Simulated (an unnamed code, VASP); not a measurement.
## One calculation of Be, two programs

```
CELL_PARAMETERS angstrom
2.29950 -0.04599 -0.04599
-1.18958 2.01442 -0.01683
-0.07202 -0.07202 3.60090
ATOMIC_POSITIONS crystal
Be 0.33333 0.66667 0.25000
Be 0.66667 0.33333 0.75000
```

Alike in both runs: task electric field gradients; functional PBE; k mesh 20 × 20 × 11; no spin polarisation.

|  | VASP | unnamed code |
| --- | --- | --- |
| version | VASP 6.6.1 | unnamed code |
| potentials or method | VASP PAW PBE potentials, release 64 (Be) | PAW with the unnamed code's default frozen-core files, scalar-relativistic |
| plane-wave cutoff (eV) | 520 | 420 |
| occupations | tetrahedron | tetrahedron-uncorrected |
| valence electrons in the cell | 4 | 4 |

```tsv
	VASP	unnamed code	unnamed code less VASP
gap on the k mesh at the Fermi level (eV)	none	none	-
pressure (GPa)	-4.1	-4.3	-0.13
traceless stress, the component that is largest in VASP (GPa)	6.10	6.12	+0.024
rms of the force components (eV/Å)	0.067	0.067	-0.0003
```

Atom by atom the forces differ by 0.000 eV/Å (rms over components). A gap of «none» marks a metal or a gap that the smearing closes. The unnamed code's warnings: band table not solved further.

Run times:

|  | VASP | unnamed code |
| --- | --- | --- |
| wall time | not given | 16 s |
| run on | 1 core | 1 thread |
| processor | Intel Xeon 6975P-C (Granite Rapids) | AMD EPYC 7R43 (Zen 3) |
| launch command | `mpirun -np 1 vasp_std > vasp.out` | `dft run input.yaml --threads 1 --pin off --max-ram 2048MiB --backend cpu --events-out ev --progress --plain --runs-dir out` |

Each time is that of a single run on a shared host, so it is rough. A run may also have computed things that aren't shown. The unnamed code was a development build. These times show the scale of the cost.
